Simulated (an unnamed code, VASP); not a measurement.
Two plane-wave programs on BaZrO3

Contents of INCAR:

```
PREC = Accurate
ENCUT = 520
EDIFF = 1E-6
ISMEAR = -1
SIGMA = 0.02
LREAL = False
LASPH = True
NELM = 80
ALGO = Normal
ISIF = 2
LWAVE = False
LCHARG = False
GGA = PE
NBANDS = 28
```

The input KPOINTS:

```
regular mesh
0
Gamma
  6 6 6
```

Contents of POSCAR:

```
BaZrO3
1.0
    4.0791942668      0.0000000000      0.0000000000
    0.0000000000      4.0791942668      0.0000000000
    0.0000000000      0.0000000000      4.0791942668
Ba Zr O
1 1 3
Direct
    0.0000000000      0.0000000000      0.0000000000
    0.5000000000      0.5000000000      0.5000000000
    0.5000000000      0.5000000000      0.0000000000
    0.5000000000      0.0000000000      0.5000000000
    0.0000000000      0.5000000000      0.5000000000
```

Input for the unnamed code:

```yaml
crystal:
  lattice:
    - [4.0791942668, 0.0, 0.0]
    - [0.0, 4.0791942668, 0.0]
    - [0.0, 0.0, 4.0791942668]
  atoms:
    - { symbol: Ba, position: [0.0, 0.0, 0.0] }
    - { symbol: Zr, position: [0.5, 0.5, 0.5] }
    - { symbol: O, position: [0.5, 0.5, 0.0] }
    - { symbol: O, position: [0.5, 0.0, 0.5] }
    - { symbol: O, position: [0.0, 0.5, 0.5] }
kpoints:
  mp_grid: { grid: [6, 6, 6] }
  band_path:
    path: [[0.0, 0.0, 0.0], [0.0, 0.5, 0.0], [0.5, 0.5, 0.0], [0.5, 0.5, 0.5]]
    npoints: 1
hamiltonian:
  xc: pbe
scf:
  occupations: { method: fermi_dirac, width: 0.02 }
  n_extra_bands: 5
output:
  forces: true
  stress: true
  eigenvalues: true
```

Change from the starting cell: hydrostatic strain -3.0%.

Alike in both runs: task single point; functional PBE; k mesh 6 × 6 × 6; occupations fermi-dirac, width 0.02 eV; no spin polarisation.

|  | VASP | unnamed code |
| --- | --- | --- |
| version | VASP 6.6.1 | unnamed code |
| potentials or method | VASP PAW PBE potentials, release 64 (Ba_sv, Zr_sv, O) | plane waves, PAW |
| plane-wave cutoff (eV) | 520 | 420 |
| valence electrons in the cell | 40 | 40 |

|  | VASP | unnamed code | unnamed code less VASP |
| --- | --- | --- | --- |
| gap on the k mesh at the Fermi level (eV) | 3.36 | 3.42 | +0.063 |
| pressure (GPa) | 21.7 | 20.3 | -1.47 |

The functional is the same, so the differences come from potentials, cutoffs and numerics.

Neither program's run includes spin-orbit coupling.

Time and hardware:

|  | unnamed code | VASP |
| --- | --- | --- |
| wall time | 1.2 s | not given |
| run on | 2 threads | 1 core |
| processor | AMD EPYC 7R13 (Zen 3) | AMD EPYC 9R45 (Zen 5) |
| launch command | `dft run input.yaml --threads 2 --pin off --max-ram 20275MiB --backend cpu --events-out ev --progress --plain --runs-dir out` | `mpirun -np 1 vasp_std > vasp.out` |

Each time is that of a single run on a shared host, so it is rough. A run may also have computed things that aren't shown. The unnamed code was a development build.
